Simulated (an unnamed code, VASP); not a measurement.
**Two plane-wave programs on Si**

```
Si
1.0
     0.00000    5.43000    5.43000
     5.43000    0.00000    5.43000
     5.43000    5.43000    0.00000
Si
17
Direct
  0.00033 0.00041 0.00039
  0.12505 0.12490 0.12494
  0.00042 0.00061 0.49862
  0.12178 0.12224 0.62797
  0.00046 0.49856 0.00061
  0.12183 0.62797 0.12217
  0.99331 0.50234 0.50231
  0.12194 0.62817 0.62819
  0.49877 0.00048 0.00044
  0.62799 0.12206 0.12194
  0.50189 0.99434 0.50195
  0.62805 0.12232 0.62801
  0.50198 0.50207 0.99407
  0.62809 0.62803 0.12223
  0.50228 0.50250 0.50245
  0.62469 0.62570 0.62543
  0.37471 0.37568 0.37543
```

Alike in both runs: functional PBEsol; k mesh 2 × 2 × 2; occupations fermi-dirac, width 0.02 eV; no spin polarisation.

The unnamed code relaxed the structure, and its values are those at the end. VASP's run is a single point on that final structure, the one shown.

```csv
,VASP,unnamed code
version,VASP 6.6.1,unnamed code
potentials or method,"VASP PAW PBE potentials, release 64 (Si)","scalar-relativistic, plane waves, PAW"
plane-wave cutoff (eV),520,420
valence electrons in the cell,68,68
```

```tsv
	VASP	unnamed code	unnamed code less VASP
rms of the force components (eV/Å)	0.010	0.009	-0.0008
```

VASP's potentials were made for PBE, not for PBEsol.

The k mesh is coarse, so the values compare programs but aren't converged.

How long it took:

- unnamed code: 21 s of wall time on 1 thread (processor not recorded), started by `dft run input.yaml --threads 1 --pin off --max-ram 3072MiB --backend cpu --events-out ev --progress --plain --runs-dir out`.

Each time is that of a single run on a host shared with other jobs, which can slow it. The unnamed code's time covers its whole relaxation, of 4 steps. The unnamed code was a development build.
